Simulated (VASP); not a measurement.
Set up this calculation in VASP 6.6.1, as the native input.

* Task: single point
* Functional: LDA
* Potentials or basis: VASP PAW LDA potentials, release 64 (Mg)
* Cutoff: 520 eV
* k mesh: 15 × 15 × 8
* Occupations: gaussian, width 0.1 eV
* Spin: no spin polarisation
* Dipole correction: no
* Further INCAR settings: ALGO = Normal; EDIFF = 1e-07; NBANDS = 9

The structure of Mg lies in POSCAR:

```
Mg
1.0
    3.1465729432      0.0000000000      0.0000000000
   -1.5732864716      2.7250121037      0.0000000000
    0.0000000000      0.0000000000      5.0386890187
Mg
2
Direct
    0.3333333333      0.6666666667      0.2500000000
    0.6666666667      0.3333333333      0.7500000000
```

One way to write it, as run:

INCAR

```
SYSTEM = Mg
  ALGO = Normal
  EDIFF = 1E-7
  ENCUT = 520
  GGA = CA
  ISIF = 2
  ISMEAR = 0
  LASPH = .TRUE.
  LCHARG = .TRUE.
  LELF = .TRUE.
  LREAL = .FALSE.
  LVHAR = .TRUE.
  LWAVE = .FALSE.
  NBANDS = 9
  NELM = 60
  PREC = Accurate
  SIGMA = 0.1
```

KPOINTS

```
k-points
0
G
  15 15 8
  0 0 0
```

Potentials or basis: VASP PAW LDA potentials, release 64 (Mg).

Run with:

```console
$ cat potpaw_LDA.64/Mg/POTCAR > POTCAR
$ mpirun -np 1 vasp_std > vasp.out
```

Results of the run:

```yaml
Pressure: -0.3 GPa
Band_gap_on_the_k_mesh: zero (bands 2 and 3 overlap by 2.05 eV)
```

It took 14 s on 1 thread of Intel Xeon 8481C, on a shared host, peak memory 0.18 GiB.
